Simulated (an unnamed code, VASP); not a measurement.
## Two plane-wave programs on Zn2CdTe3

```
Zn Cd Te
1.0
     4.45723    0.00000    0.00000
    -2.22862    3.86008    0.00000
     0.00000    0.00000   22.11144
Zn Cd Te
4 2 6
Cartesian
  0.0000 2.5734 0.0694
  0.0000 2.5734 14.6660
  2.2286 1.2867 3.6103
  2.2286 1.2867 11.1251
  0.0000 2.5734 7.4162
  2.2286 1.2867 18.4719
  0.0000 2.5734 2.7552
  0.0000 2.5734 10.2658
  0.0000 2.5734 17.3422
  2.2286 1.2867 6.2864
  2.2286 1.2867 13.8109
  2.2286 1.2867 21.3215
```

Alike in both runs: functional PBE; k mesh 6 × 6 × 2; occupations gaussian, width 0.02 eV; no spin polarisation.

The unnamed code relaxed the structure, and its values are those at the end. VASP's run is a single point on that final structure, the one shown.

|  | VASP | unnamed code |
| --- | --- | --- |
| version | VASP 6.6.1 | unnamed code |
| potentials or method | VASP PAW PBE potentials, release 64 (Zn, Cd, Te) | scalar-relativistic, plane waves, PAW |
| plane-wave cutoff (eV) | 520 | 420 |
| valence electrons in the cell | 108 | 184 |

VASP gave:

- gap on the k mesh at the Fermi level (eV): 0.73
- least direct gap on the mesh (eV): 0.73
- pressure (GPa): 0.1

Q: Which values does the unnamed code return?

A: gap on the k mesh at the Fermi level (eV): 0.73; least direct gap on the mesh (eV): 0.73; pressure (GPa): 0.0.

VASP's potentials hold 108 valence electrons a cell and the unnamed code's 184, so a difference there can come from the potentials and not from the codes.

Spin-orbit coupling is off throughout.

How long it took:

- unnamed code: 257 s of wall time on 1 thread of an Arm Neoverse V2, started by `dft run input.yaml --threads 1 --pin off --max-ram 2560MiB --backend cpu --events-out ev --progress --plain --runs-dir out`.

Each time is that of a single run on a host shared with other jobs, which can slow it. The unnamed code's time covers its whole relaxation, of 4 steps. The unnamed code was a development build.
